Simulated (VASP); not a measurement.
# Pd (Fd-3m) in VASP: further runs, part 2 of 2

VASP 6.6.1. Earlier steps stand in the parts before.

### Step 3. Single point, PBE, collinear spin (22.54 Å³/atom)

This run uses another cell than the first one, of 22.54 Å³/atom.

Input file INCAR:

```
PREC = Accurate
ENCUT = 520
EDIFF = 1E-6
ISMEAR = -1
SIGMA = 0.05
LREAL = False
LASPH = True
NELM = 150
ALGO = Normal
ISIF = 2
LWAVE = False
LCHARG = True
ISPIN = 2
MAGMOM = 0.458 0.458
LORBIT = 11
LMAXMIX = 4
GGA = PE
LELF = True
LVHAR = True
NBANDS = 21
```

Input file KPOINTS:

```
regular mesh
0
Gamma
  15 15 15
```

Input file POSCAR:

```
Pd
1.0
    0.0000000000      2.8246351963      2.8246351963
    2.8246351963      0.0000000000      2.8246351963
    2.8246351963      2.8246351963      0.0000000000
Pd
2
Direct
    0.1250000000      0.1250000000      0.1250000000
    0.8750000000      0.8750000000      0.8750000000
```

Potentials or basis: VASP PAW PBE potentials, release 64 (Pd).

Launch:

```bash
> cat potpaw_PBE.64/Pd/POTCAR > POTCAR
> mpirun -np 1 vasp_std > vasp.out
```

OUTCAR:

```text
PREC = Accurate
   ENCUT = 520
   EDIFF = 1E-6
   ISMEAR = -1
   LREAL = False
   LASPH = True
   NELM = 150
   ISIF = 2
   ISPIN = 2
   LORBIT = 11
   GGA = PE

 ion  position               nearest neighbor table
   1  0.125  0.125  0.125-   2 2.45   2 2.45   2 2.45   2 2.45
   2  0.875  0.875  0.875-   1 2.45   1 2.45   1 2.45   1 2.45

  LATTYP: Found a face centered cubic cell.
 ALAT       =     5.6492703926

  Lattice vectors:

 A1 = (   0.0000000000,   2.8246351963,   2.8246351963)
 A2 = (   2.8246351963,   0.0000000000,   2.8246351963)
 A3 = (   2.8246351963,   2.8246351963,   0.0000000000)

Analysis of symmetry for initial positions (statically):
=====================================================================
 Subroutine PRICEL returns:
 Original cell was already a primitive cell.

 Routine SETGRP: Setting up the symmetry group for a
 face centered cubic supercell.

 Subroutine GETGRP returns: Found 48 space group operations
 (whereof 12 operations were pure point group operations)
 out of a pool of 48 trial point group operations.

The static configuration has the point symmetry D_3d.
 The point group associated with its full space group is O_h .

Analysis of symmetry for dynamics (positions and initial velocities):
=====================================================================
 Subroutine PRICEL returns:
 Original cell was already a primitive cell.

 Routine SETGRP: Setting up the symmetry group for a
 face centered cubic supercell.

 Subroutine GETGRP returns: Found 48 space group operations
 (whereof 12 operations were pure point group operations)
 out of a pool of 48 trial point group operations.

The dynamic configuration has the point symmetry D_3d.
 The point group associated with its full space group is O_h .

Analysis of structural, dynamic, and magnetic symmetry:
=====================================================================
 Subroutine PRICEL returns:
 Original cell was already a primitive cell.
[... 151 lines left out ...]
  ext. energy  EPLUGINS =         0.00000000
  ---------------------------------------------------
  free energy    TOTEN  =        -8.13481861 eV

  energy without entropy =       -8.10140057  energy(sigma->0) =       -8.11810959

 E-fermi :   4.8225     XC(G=0): -10.3680

 val. band max:        4.8207284070   @ k =  -0.4667   0.4000   0.0000
 cond. band min:       4.8251547940   @ k =  -0.3333   0.0667   0.0000
 fundamental gap:      0.0044263870
 Fermi energy:         4.8225079596

 spin component 1

 k-point     1 :       0.0000    0.0000    0.0000
  band No.  band energies     occupation
      1      -0.1437      1.00000
      2       0.9256      1.00000
      3       0.9256      1.00000
      4       1.0850      1.00000
      5       1.0850      1.00000
      6       1.0850      1.00000
[... 565 lines left out ...]
     20      20.8579      0.00000
     21      21.0048      0.00000

 [... further k-points ...]

 spin component 2

 k-point     1 :       0.0000    0.0000    0.0000
  band No.  band energies     occupation
      1      -0.0880      1.00000
      2       1.2121      1.00000
      3       1.2121      1.00000
      4       1.3978      1.00000
      5       1.3978      1.00000
      6       1.3978      1.00000
[... 565 lines left out ...]
     20      20.9521      0.00000
     21      21.1247      0.00000

 [... further k-points ...]

------------------------ aborting loop because EDIFF is reached ----------------------------------------

  FORCE on cell =-STRESS in cart. coord.  units (eV):
  Direction    XX          YY          ZZ          XY          YZ          ZX
  --------------------------------------------------------------------------------------
  -------------------------------------------------------------------------------------
  Total        1.8214314      1.8214314      1.8214314      0.0000000     -0.0000000      0.0000000
  in kB       64.7450090     64.7450090     64.7450090      0.0000000     -0.0000000      0.0000000
  external PRESSURE =      64.7450090 kB  Pullay stress =       0.0000000 kB

 VOLUME and BASIS-vectors are now :
 -----------------------------------------------------------------------------
  energy-cutoff  :      520.00
  volume of cell :       45.07
      direct lattice vectors                 reciprocal lattice vectors
     0.000000000  2.824635196  2.824635196    -0.177014009  0.177014009  0.177014009
     2.824635196  0.000000000  2.824635196     0.177014009 -0.177014009  0.177014009
     2.824635196  2.824635196  0.000000000     0.177014009  0.177014009 -0.177014009

 POSITION                                       TOTAL-FORCE (eV/Angst)
 -----------------------------------------------------------------------------------
      0.70616      0.70616      0.70616         0.000000      0.000000      0.000000
      4.94311      4.94311      4.94311        -0.000000     -0.000000     -0.000000
 -----------------------------------------------------------------------------------
    total drift:                               -0.000000      0.000000      0.000000

  FREE ENERGIE OF THE ION-ELECTRON SYSTEM (eV)
  ---------------------------------------------------
  free  energy   TOTEN  =        -8.1348186150 eV

  energy  without entropy=       -8.1014005682  energy(sigma->0) =       -8.11810959

 total charge

# of ion       s       p       d       tot
------------------------------------------
    1        0.528   0.349   8.530   9.407
    2        0.528   0.349   8.530   9.407
--------------------------------------------------
tot          1.056   0.697  17.060  18.814

 magnetization (x)

# of ion       s       p       d       tot
------------------------------------------
    1       -0.005  -0.001   0.480   0.474
    2       -0.005  -0.001   0.480   0.474
--------------------------------------------------
tot         -0.011  -0.001   0.959   0.947
```

Run time: 1.9 min. Hardware: 1 thread of Intel Xeon 8481C, shared host; peak memory 0.3 GiB.

Results:

| Property | Result |
| --- | --- |
| Free energy | -8.1348 eV |
| Pressure | 6.5 GPa |
| Net moment | 0.97 μB per cell |
| Site moments | Pd +0.47 μB |
| Valence electrons inside the program's atomic spheres | Pd 9.41 |

Caveat: the cell stands under pressure.
